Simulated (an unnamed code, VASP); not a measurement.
# One calculation of Hf2ZrC3, two programs

```
Zr Hf C
1.0
     4.29326    0.00000    0.00000
    -2.14663    3.71807    0.00000
     0.00000    0.00000    5.89035
Zr Hf C
1 2 3
Cartesian
  0.0000 2.4787 2.9452
  0.0000 0.0000 0.0000
  0.0000 0.0000 2.9452
  0.0000 2.4787 5.2228
  0.0000 2.4787 0.6676
  2.1466 1.2394 2.9452
```

Alike in both runs: task relaxation of cell and atoms; functional PBE; k mesh 12 × 12 × 6; occupations gaussian, width 0.1 eV; no spin polarisation.

|  | VASP | unnamed code |
| --- | --- | --- |
| version | VASP 6.6.1 | unnamed code |
| potentials or method | VASP PAW PBE potentials, release 64 (Zr_sv, Hf_pv, C) | scalar-relativistic, plane waves, PAW |
| plane-wave cutoff (eV) | 600 | 420 |
| valence electrons in the cell | 44 | 76 |

|  | VASP | unnamed code | unnamed code less VASP |
| --- | --- | --- | --- |
| gap on the k mesh at the Fermi level, each at its own relaxed structure (eV) | none | none | - |
| relaxed volume (Å³/atom) | 15.57 | 15.64 | +0.066 |
| relaxed length of the cell vector where the two differ most in proportion (Å) | 4.283 | 4.291 | +0.0080 |

A gap of «none» marks a metal or a gap that the smearing closes. VASP's potentials hold 44 valence electrons a cell and the unnamed code's 76, so a difference there can come from the potentials and not from the codes.

Neither program's run includes spin-orbit coupling.

How long it took:

- unnamed code: 250 s of wall time on 1 thread of an Intel Xeon at 2.5 GHz (Skylake/Cascade Lake), started by `dft run input.yaml --threads 1 --pin off --max-ram 2560MiB --backend cpu --events-out ev --progress --plain --runs-dir out`.

Each run was timed once on a host shared with other jobs, which can slow it. The unnamed code's time covers its whole relaxation, of 4 steps. The unnamed code was a development build. These times show the scale of the cost.
